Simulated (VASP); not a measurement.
# SnS2 in VASP: single point with PBEsol+D4

Aim: the single point of SnS2 with PBEsol+D4.

Program: VASP 6.6.1. These are calculated values, not measurements. Logs are shortened: lines on timing, memory, paths and dates and some standing lists are left out, and cuts for length are marked.

**1. The cell of the first run**

The cell holds a slab with vacuum, 9 atoms: a = 6.390 Å, b = 6.390 Å, c = 24.520 Å, α = 90.00°, β = 90.00°, γ = 120.00°.

**2. Single point, PBEsol+D4**

Input file INCAR:

```
SYSTEM = SnS2
  PREC = Accurate
  ENCUT = 400
  EDIFF = 1E-6
  ISMEAR = 0
  SIGMA = 0.04
  LREAL = .FALSE.
  LASPH = .TRUE.
  NELM = 120
  ALGO = Normal
  ISIF = 2
  LWAVE = .FALSE.
  LCHARG = .FALSE.
  LDIPOL = .TRUE.
  IDIPOL = 3
  DIPOL = 0.5 0.5 0.634
  GGA = PS
  IVDW = 13
  NBANDS = 49
  GGA_COMPAT = .FALSE.
  NELMDL = -8
```

Input file KPOINTS:

```
Automatic mesh
0
G
  6 6 1
  0 0 0
```

Input file POSCAR:

```
SnS2
1.0
    6.3898041015      0.0000000000      0.0000000000
   -3.1949020508      5.5337326771      0.0000000000
    0.0000000000      0.0000000000     24.5200000000
S Sn
6 3
Direct
    0.6666670000      0.6666670000      0.5741117979
    0.3362858081      0.9961257158      0.5740845022
    1.0068377692      0.3361998844      0.5740769360
    0.3370569241      0.3308996910      0.6928883038
    1.0007175147      0.6658597799      0.6928704553
    0.6720169500      1.0022384967      0.6928883224
    0.3365921319      0.6663277821      0.6344900202
    0.0032763816     -0.0002990409      0.6332487748
    0.6699182494      0.3329681544      0.6330534536
```

Potentials or basis: VASP PAW PBE potentials, release 64 (S, Sn_d).

Command:

```console
> cat potpaw_PBE.64/S/POTCAR potpaw_PBE.64/Sn_d/POTCAR > POTCAR
> mpirun -np 1 vasp_std > vasp.out
```

OUTCAR:

```text
SYSTEM = SnS2
   PREC = Accurate
   ENCUT = 400
   EDIFF = 1E-6
   ISMEAR = 0
   LREAL = .FALSE.
   LASPH = .TRUE.
   NELM = 120
   ISIF = 2
   GGA = PS
   IVDW = 13
   NELMDL = -8

 ion  position               nearest neighbor table
   1  0.667  0.667  0.574-   7 2.58   9 2.58   8 2.58
   2  0.336  0.996  0.574-   7 2.58   9 2.58   8 2.58
   3  0.007  0.336  0.574-   7 2.58   8 2.58   9 2.58
   4  0.337  0.331  0.693-   9 2.58   7 2.58   8 2.58
   5  0.001  0.666  0.693-   9 2.58   7 2.58   8 2.58
   6  0.672  0.002  0.693-   9 2.58   7 2.58   8 2.58
   7  0.337  0.666  0.634-   1 2.58   2 2.58   3 2.58   5 2.58   4 2.58   6 2.58   8 3.69   9 3.69
                             9 3.69   8 3.69   8 3.69   9 3.69
   8  0.003  1.000  0.633-   4 2.58   5 2.58   6 2.58   3 2.58   1 2.58   2 2.58   9 3.69   9 3.69
                             7 3.69   7 3.69   7 3.69   9 3.69
   9  0.670  0.333  0.633-   6 2.58   5 2.58   4 2.58   2 2.58   1 2.58   3 2.58   8 3.69   8 3.69
                             7 3.69   7 3.69   7 3.69   8 3.69

  LATTYP: Found a hexagonal cell.
 ALAT       =     6.3898041015
 C/A-ratio  =     3.8373633386

  Lattice vectors:

 A1 = (   6.3898041015,   0.0000000000,   0.0000000000)
 A2 = (  -3.1949020508,   5.5337326771,   0.0000000000)
 A3 = (   0.0000000000,   0.0000000000,  24.5200000000)

Analysis of symmetry for initial positions (statically):
=====================================================================
 Subroutine PRICEL returns:
 Original cell was already a primitive cell.

 Routine SETGRP: Setting up the symmetry group for a
 hexagonal supercell.

 Subroutine GETGRP returns: Found  1 space group operations
 (whereof  1 operations were pure point group operations)
 out of a pool of 24 trial point group operations.

The static configuration has the point symmetry C_1 .

Analysis of symmetry for dynamics (positions and initial velocities):
=====================================================================
 Subroutine PRICEL returns:
 Original cell was already a primitive cell.

 Routine SETGRP: Setting up the symmetry group for a
 hexagonal supercell.

 Subroutine GETGRP returns: Found  1 space group operations
 (whereof  1 operations were pure point group operations)
 out of a pool of 24 trial point group operations.

The dynamic configuration has the point symmetry C_1 .

 Subroutine INISYM returns: Found  1 space group operations
 (whereof  1 operations are pure point group operations),
 and found     1 'primitive' translations

----------------------------------------------------------------------------------------

                                     Primitive cell

  volume of cell :     867.0141

  direct lattice vectors                    reciprocal lattice vectors
     6.389804102  0.000000000  0.000000000     0.156499320  0.090354925  0.000000000
    -3.194902051  5.533732677  0.000000000     0.000000000  0.180709850  0.000000000
     0.000000000  0.000000000 24.520000000     0.000000000  0.000000000  0.040783034

  length of vectors
     6.389804102  6.389804102 24.520000000     0.180709850  0.180709850  0.040783034

  position of ions in fractional coordinates (direct lattice)
     0.666667000  0.666667000  0.574111798
     0.336285808  0.996125716  0.574084502
     0.006837769  0.336199884  0.574076936
     0.337056924  0.330899691  0.692888304
     0.000717515  0.665859780  0.692870455
     0.672016950  0.002238497  0.692888322
     0.336592132  0.666327782  0.634490020
     0.003276382  0.999700959  0.633248775
     0.669918249  0.332968154  0.633053454

  ion indices of the primitive-cell ions
   primitive index   ion index
                 1           1
                 2           2
                 3           3
                 4           4
                 5           5
                 6           6
                 7           7
                 8           8
                 9           9

----------------------------------------------------------------------------------------

 KPOINTS: Automatic mesh

Automatic generation of k-mesh.
 Grid dimensions read from file:
 generate k-points for:    6    6    1

 Generating k-lattice:

  Cartesian coordinates                     Fractional coordinates (reciprocal lattice)
     0.026083220  0.015059154  0.000000000     0.166666667  0.000000000  0.000000000
     0.000000000  0.030118308  0.000000000     0.000000000  0.166666667  0.000000000
     0.000000000  0.000000000  0.040783034     0.000000000  0.000000000  1.000000000

  Length of vectors
     0.030118308  0.030118308  0.040783034

  Shift w.r.t. Gamma in fractional coordinates (k-lattice)
     0.000000000  0.000000000  0.000000000

 Subroutine IBZKPT returns following result:
 ===========================================

 Found     20 irreducible k-points:

 Following reciprocal coordinates:
            Coordinates               Weight
  0.000000  0.000000  0.000000      1.000000
  0.166667  0.000000  0.000000      2.000000
  0.000000  0.166667  0.000000      2.000000
 -0.166667  0.166667  0.000000      2.000000
  0.333333 -0.000000  0.000000      2.000000
  0.000000  0.333333  0.000000      2.000000
[... 12 lines left out ...]
  0.500000 -0.166667  0.000000      2.000000
  0.333333  0.333333  0.000000      2.000000
   k-points           NKPTS =     20   k-points in BZ     NKDIM =     20   number of bands    NBANDS=     49
   number of dos      NEDOS =    301   number of ions     NIONS =      9
   total plane-waves  NPLWV = 282240
   dimension x,y,z NGX =    42 NGY =   42 NGZ =  160
   dimension x,y,z NGXF=    84 NGYF=   84 NGZF=  320
   ions per type =               6   3
   NGX,Y,Z   is equivalent  to a cutoff of  10.93, 10.93, 10.85 a.u.
   NGXF,Y,Z  is equivalent  to a cutoff of  21.85, 21.85, 21.70 a.u.
 SYSTEM =  SnS2
   PREC   = accura    normal or accurate (medium, high low for compatibility)
   ISTART =      0    job   : 0-new  1-cont  2-samecut
   ICHARG =      2    charge: 1-file 2-atom 10-const
   ISPIN  =      1    spin polarized calculation?
   LNONCOLLINEAR =      F non collinear calculations
   LSORBIT =      F    spin-orbit coupling
   LASPH  =      T    aspherical Exc in radial PAW
   ENCUT  =  400.0 eV  29.40 Ry    5.42 a.u.  10.42 10.42 39.99*2*pi/ulx,y,z
   NELM   =    120;   NELMIN=  2; NELMDL= -8     # of ELM steps
   EDIFF  = 0.1E-05   stopping-criterion for ELM
   LREAL  =      F    real-space projection
   EDIFFG = 0.1E-04   stopping-criterion for IOM
   NSW    =      0    number of steps for IOM
   IBRION =     -1    ionic relax: 0-MD 1-quasi-New 2-CG
   NFREE  =      0    steps in history (QN), initial steepest desc. (CG)
   ISIF   =      2    stress and relaxation
   ISYM   =      2    0-nonsym 1-usesym 2-fastsym
   POTIM  = 0.5000    time-step for ionic-motion
   TEBEG  =    0.0;   TEEND  =   0.0 temperature during run
   PSTRESS=    0.0 pullay stress
   NELECT =      78.0000    total number of electrons
   NUPDOWN=      -1.0000    fix difference up-down
   EMIN   =  10.00;   EMAX   =-10.00  energy-range for DOS
   EFERMI =   0.00;   METHOD = LEGACY
   ISMEAR =     0;   SIGMA  =   0.04  broadening in eV -4-tet -1-fermi 0-gaus
   EFERMI_NEDOS =   21; number of points for ismear=-14 and -15
   IALGO  =     38    algorithm
   IMIX   =      4    mixing-type and parameters
     AMIX     =   0.40;   BMIX     =  1.00
     AMIX_MAG =   1.60;   BMIX_MAG =  1.00
  volume/ion in A,a.u.               =      96.33       650.10
  Fermi-wavevector in a.u.,A,eV,Ry     =   0.733552  1.386212  7.321277  0.538099
  Thomas-Fermi vector in A             =   1.826288
   LORBIT       =      0    0 simple, 1 ext, 2 COOP (PROOUT), +10 PAW based schemes
   GGA     = PS    functional components
   LHFCALC =     F    Hartree Fock is set to
   AEXX    =    0.0000 exact exchange contribution
   IVDW    =    13    specifies the selected vdW correction
   LEPSILON=     F    determine dielectric tensor
   LRPA    =     F    only Hartree local field effects (RPA)
 non-spin polarized calculation
 Gauss-broadening in eV      SIGMA  =   0.04
  energy-cutoff  :      400.00
  volume of cell :      867.01
 maximum number of plane-waves:     15799
 NGX is ok and might be reduce to    42
   NGX = 21   NGY = 21   NGZ = 79

 number of electron      77.9999994 magnetization

 dipolmoment           0.000000      0.000000     -0.002910 electrons x Angstroem

 Free energy of the ion-electron system (eV)
  ---------------------------------------------------
  ext. energy  EPLUGINS =         0.00000000
  ---------------------------------------------------
  free energy    TOTEN  =       -42.69444592 eV

  energy without entropy =      -42.69444592  energy(sigma->0) =      -42.69444592

 E-fermi :  -3.9960     XC(G=0):  -2.6954

 val. band max:       -4.1892216524   @ k =  -0.1667   0.3333   0.0000
 cond. band min:      -2.6221015440   @ k =   0.0000   0.5000   0.0000
 fundamental gap:      1.5671201084
 Fermi energy:        -3.9960314245

 k-point     1 :       0.0000    0.0000    0.0000
  band No.  band energies     occupation
      1     -24.8435      2.00000
      2     -24.8434      2.00000
      3     -24.8402      2.00000
      4     -24.8402      2.00000
      5     -24.8171      2.00000
      6     -24.8171      2.00000
[... 41 lines left out ...]
     48       2.1090      0.00000
     49       2.1106      0.00000

 k-point     2 :       0.1667    0.0000    0.0000
  band No.  band energies     occupation
      1     -24.8651      2.00000
      2     -24.8592      2.00000
      3     -24.8231      2.00000
      4     -24.8222      2.00000
      5     -24.8174      2.00000
      6     -24.8125      2.00000
[... 928 lines left out ...]
 k-point    20 :       0.3333    0.3333    0.0000
  band No.  band energies     occupation
      1     -24.8746      2.00000
      2     -24.8726      2.00000
      3     -24.8723      2.00000
      4     -24.7934      2.00000
      5     -24.7908      2.00000
      6     -24.7905      2.00000
[... 41 lines left out ...]
     48       2.0914      0.00000
     49       2.4428      0.00000

------------------------ aborting loop because EDIFF is reached ----------------------------------------

 vacuum level on the upper side and lower side of the slab       (xc-potential included)        -0.015        -0.000

  DFT-D4 for vdW energy calculation

  Edisp (eV):   -1.17346

  FORCE on cell =-STRESS in cart. coord.  units (eV):
  Direction    XX          YY          ZZ          XY          YZ          ZX
  --------------------------------------------------------------------------------------
  -------------------------------------------------------------------------------------
  Total      -3.48341    -3.47952    -0.11850     0.00027    -0.00017    -0.00009
  in kB      -6.43709    -6.42989    -0.21897     0.00049    -0.00032    -0.00018
  external pressure =       -4.36 kB  Pullay stress =        0.00 kB

 VOLUME and BASIS-vectors are now :
 -----------------------------------------------------------------------------
  energy-cutoff  :      400.00
  volume of cell :      867.01
      direct lattice vectors                 reciprocal lattice vectors
     6.389804102  0.000000000  0.000000000     0.156499320  0.090354925  0.000000000
    -3.194902051  5.533732677  0.000000000     0.000000000  0.180709850  0.000000000
     0.000000000  0.000000000 24.520000000     0.000000000  0.000000000  0.040783034

 POSITION                                       TOTAL-FORCE (eV/Angst)
 -----------------------------------------------------------------------------------
      2.12994      3.68916     14.07722         0.085322     -0.003241      0.026702
     -1.03372      5.51229     14.07655        -0.039596      0.073342      0.031164
     -1.03043      1.86044     14.07637        -0.045722     -0.070046      0.032368
      1.09654      1.83111     16.98962        -0.021067      0.017262      0.019221
     -2.12277      3.68469     16.98918         0.024829      0.009719      0.021034
      4.28690      0.01239     16.98962        -0.004186     -0.026969      0.019174
      0.02191      3.68728     15.55770         0.000428     -0.000142     -0.028470
     -3.17301      5.53208     15.52726         0.000096     -0.000294     -0.058345
      3.21685      1.84256     15.52247        -0.000103      0.000368     -0.062848
 -----------------------------------------------------------------------------------
    total drift:                               -0.000671      0.000065      0.002920

  FREE ENERGIE OF THE ION-ELECTRON SYSTEM (eV)
  ---------------------------------------------------
  free  energy   TOTEN  =       -43.8679014039 eV

  energy  without entropy=      -43.8679014039  energy(sigma->0) =      -43.86790140

 vacuum level on the upper side and lower side of the slab         2.624         2.639
```

Run time: 31 min. Hardware: 1 thread of Intel Xeon 8259CL, shared host; peak memory 0.86 GiB.

Results:

* Free energy: -43.8679 eV
* Largest force: 0.090 eV/Å
* Band gap on the k mesh: 1.57 eV
* Dispersion energy per atom: -0.130 eV

Forces in eV/Å, atoms in the order of the input:
```
S    0.085 -0.003  0.027
S   -0.040  0.073  0.031
S   -0.046 -0.070  0.032
S   -0.021  0.017  0.019
S    0.025  0.010  0.021
S   -0.004 -0.027  0.019
Sn   0.000  0.000 -0.028
Sn   0.000  0.000 -0.058
Sn   0.000  0.000 -0.063
```

Levels at points of the mesh, in eV from the valence-band top:
| k point | band 37 | band 38 | band 39 | band 40 | band 41 | band 42 |
| --- | --- | --- | --- | --- | --- | --- |
| (0.00, 0.00, 0.00) | -0.51 | -0.12 | -0.12 | 2.36 | 2.75 | 2.75 |
| (0.50, 0.00, 0.00) | -0.25 | -0.25 | -0.23 | 1.57 | 2.88 | 2.89 |
| (0.00, 0.50, 0.00) | -0.25 | -0.25 | -0.23 | 1.57 | 2.88 | 2.89 |
| (0.50, 0.50, 0.00) | -0.25 | -0.25 | -0.23 | 1.57 | 2.88 | 2.89 |

Caveat: the PAW data sets were made with another functional, which shifts forces and pressure a little; spin-orbit coupling is left out, which moves the levels of the heavy elements.
